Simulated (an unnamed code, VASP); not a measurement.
## Two plane-wave programs on WF3

The input INCAR:

```
SYSTEM = WF3
ALGO     = Normal         ! electronic algorithm
EDIFF    = 1E-6           ! SCF threshold, eV
EDIFFG   = -0.04          ! ionic threshold
ENCUT    = 600            ! plane-wave cutoff, eV
GGA      = PE             ! functional
IBRION   = 2              ! ionic algorithm
ISIF     = 3              ! what is computed and relaxed
ISMEAR   = 0              ! smearing method
ISPIN    = 2              ! spin polarisation
LASPH    = .TRUE.         ! aspherical terms in the spheres
LCHARG   = .FALSE.        ! write CHGCAR
LMAXMIX  = 4              ! l up to which the mixer works
LORBIT   = 11             ! projections on sites
LREAL    = .FALSE.        ! projectors in reciprocal space
LWAVE    = .FALSE.        ! write WAVECAR
MAGMOM   = 1.63 0.1 0.1 0.1 ! initial moments
NELM     = 150            ! most SCF steps
NSW      = 90             ! ionic steps
PREC     = Accurate       ! precision mode
SIGMA    = 0.1            ! smearing width, eV
```

Contents of KPOINTS:

```
k-points
0
G
  6 6 6
  0 0 0
```

POSCAR

```
WF3
1.0
    2.5705614700      1.4841143600      2.2348904500
   -2.5705614700      1.4841143600      2.2348904500
    0.0000000000     -2.9682287200      2.2348904500
W F
1 3
Direct
    0.0000000000      0.0000000000      0.0000000000
    0.0000000000      0.0000000000      0.5000000000
    0.5000000000      0.0000000000      0.0000000000
    0.0000000000      0.5000000000      0.0000000000
```

Input for the unnamed code:

```yaml
crystal:
  lattice:
    - [2.57056147, 1.48411436, 2.23489045]
    - [-2.57056147, 1.48411436, 2.23489045]
    - [0.0, -2.96822872, 2.23489045]
  atoms:
    - { symbol: W, position: [0.0, 0.0, 0.0] }
    - { symbol: F, position: [0.0, 0.0, 0.5] }
    - { symbol: F, position: [0.5, 0.0, 0.0] }
    - { symbol: F, position: [0.0, 0.5, 0.0] }
basis:
  ecutwfc: 420
kpoints:
  mp_grid: { grid: [6, 6, 6] }
hamiltonian:
  xc: pbe
scf:
  occupations: { method: gaussian, width: 0.1 }
  lower_state_search: "off"
output:
  forces: true
  stress: true
  eigenvalues: true
  populations: true
magnetization:
  spin_polarized: true
relax:
  adjacent_minimum: "off"
  f_tol: 0.04
  max_steps: 70
  cell: { stress_tol: 0.4 }
```

Alike in both runs: task relaxation of cell and atoms; functional PBE; k mesh 6 × 6 × 6; occupations gaussian, width 0.1 eV; collinear spin.

|  | VASP | unnamed code |
| --- | --- | --- |
| version | VASP 6.6.1 | unnamed code |
| potentials or method | VASP PAW PBE potentials, release 64 (W_sv, F), cutoff 600 eV | scalar-relativistic, plane waves, PAW |
| valence electrons in the cell | 35 | 35 |

```csv
,VASP,unnamed code,unnamed code less VASP
"gap on the k mesh at the Fermi level, each at its own relaxed structure (eV)",0.07,0.11,+0.033
net moment per atom (μB),0.75,0.75,0.000
size of the moment on the site where the two differ most (μB),2.39,1.48,-0.911
relaxed volume (Å³/atom),17.81,17.81,-0.004
relaxed length of the cell vector where the two differ most in proportion (Å),4.152,4.149,-0.0023
```

Site moments also hang on the region over which each program counts them. The unnamed code's warnings: no starting moments.

Neither program's run includes spin-orbit coupling. Noted on VASP's run: the volume moved by over 15 %.

How long it took:

- unnamed code: 124 s of wall time on 1 thread of an Intel Xeon at 2.5 GHz (Skylake/Cascade Lake), started by `dft run input.yaml --threads 1 --pin off --max-ram 2560MiB --backend cpu --events-out ev --progress --plain --runs-dir out`.

Each run was timed once on a shared host, so it is rough. The unnamed code's time covers its whole relaxation, of 10 steps. The unnamed code was a development build. These times show the scale of the cost.
